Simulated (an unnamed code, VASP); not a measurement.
Two plane-wave programs on Al

The input INCAR:

```
  PREC = Accurate
  ENCUT = 600
  EDIFF = 1E-6
  ISMEAR = 0
  SIGMA = 0.1
  LREAL = F
  LASPH = T
  NELM = 60
  ALGO = Fast
  ISIF = 3
  LWAVE = F
  LCHARG = F
  GGA = PE
  IBRION = 2
  NSW = 100
  EDIFFG = -0.01
```

Contents of KPOINTS:

```
Automatic mesh
0
Gamma
  22 22 20
```

The input POSCAR:

```
Al
1.0
    1.4484179869     -2.3137483138      0.0000000000
    1.4484179869      2.3137483138      0.0000000000
    0.0000000000      0.0000000000      2.8051472149
Al
1
Direct
    0.0000000000      0.0000000000      0.5000000000
```

Input for the unnamed code:

```yaml
crystal:
  lattice:
    - [1.4484179869, -2.3137483138, 0.0]
    - [1.4484179869, 2.3137483138, 0.0]
    - [0.0, 0.0, 2.8051472149]
  atoms:
    - { symbol: Al, position: [0.0, 0.0, 0.5] }
basis:
  ecutwfc: 420
kpoints:
  mp_grid: { grid: [22, 22, 20] }
hamiltonian:
  xc: pbe
scf:
  occupations: { method: gaussian, width: 0.1 }
output:
  forces: true
  stress: true
  eigenvalues: true
  write_density: true
  write_potential: true
  elf: true
  volumetric_format: npy
relax:
  adjacent_minimum: "off"
  f_tol: 0.01
  max_steps: 80
  cell: { stress_tol: 0.05 }
```

Alike in both runs: task relaxation of cell and atoms; functional PBE; k mesh 22 × 22 × 20; occupations gaussian, width 0.1 eV; no spin polarisation.

```csv
,VASP,unnamed code
version,VASP 6.6.1,unnamed code
potentials or method,"VASP PAW PBE potentials, release 64 (Al)","scalar-relativistic, plane waves, PAW"
plane-wave cutoff (eV),600,420
valence electrons in the cell,3,3
```

```tsv
	VASP	unnamed code	unnamed code less VASP
gap on the k mesh at the Fermi level, each at its own relaxed structure (eV)	none	none	-
relaxed volume (Å³/atom)	18.77	18.77	+0.003
relaxed length of the cell vector where the two differ most in proportion (Å)	2.805	2.804	-0.0011
```

A gap of «none» marks a metal or a gap that the smearing closes.

Run times:

- unnamed code: 98 s of wall time on 1 thread of an Arm Neoverse V1, started by `dft run input.yaml --threads 1 --pin off --max-ram 2560MiB --backend cpu --events-out ev --progress --plain --runs-dir out`.

Each run was timed once on a shared host, so it is rough. The unnamed code's time covers its whole relaxation, of 7 steps. The unnamed code was a development build.
